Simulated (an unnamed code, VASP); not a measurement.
**One calculation of AlN, two programs**

```xyz
4
Lattice="3.1067 0.0000 0.0582 -1.5533 2.6905 -0.0291 0.0933 0.0000 4.9784" Properties=species:S:1:pos:R:3 pbc="T T T"
Al    0.0002    1.7936    0.0084
Al    1.6002    0.8968    2.5268
N     0.0358    1.7936    1.9083
N     1.6358    0.8968    4.4266
```

Change from the starting cell: strain +0.0375 x Voigt [0, 0, 0, 0, 1, 0], atoms carried along.

Alike in both runs: task single point; functional r2SCAN; k mesh 12 × 12 × 6; occupations gaussian, width 0.05 eV; no spin polarisation.

|  | VASP | unnamed code |
| --- | --- | --- |
| version | VASP 6.6.1 | unnamed code |
| potentials or method | VASP PAW PBE potentials, release 64 (Al, N) | scalar-relativistic, plane waves, PAW |
| plane-wave cutoff (eV) | 520 | 500 |
| valence electrons in the cell | 16 | 16 |

The unnamed code gave:

```
gap on the k mesh at the Fermi level (eV)                     : 4.82
least direct gap on the mesh (eV)                             : 4.82
pressure (GPa)                                                : 0.1
traceless stress, the component that is largest in VASP (GPa) : -5.12
rms of the force components (eV/Å)                            : 0.113
```

Problem. Estimate VASP's values.

Solution. gap on the k mesh at the Fermi level (eV): 4.86; least direct gap on the mesh (eV): 4.86; pressure (GPa): -0.3; traceless stress, the component that is largest in VASP (GPa): -5.15; rms of the force components (eV/Å): 0.115.

VASP's potentials were made for PBE, not for r2SCAN. Atom by atom the forces differ by 0.002 eV/Å (rms over components). The functional is the same, so the differences come from potentials, cutoffs and numerics.

How long it took:

- unnamed code: 28 s of wall time on 1 thread of an Intel Xeon Platinum 8375C (Ice Lake), started by `dft run input.yaml --threads 1 --pin off --max-ram 2560MiB --backend cpu --events-out ev --progress --plain --runs-dir out`.

Each time is that of a single run on a host shared with other jobs, which can slow it. A run may also have computed things that aren't shown. The unnamed code was a development build. These times show the scale of the cost.
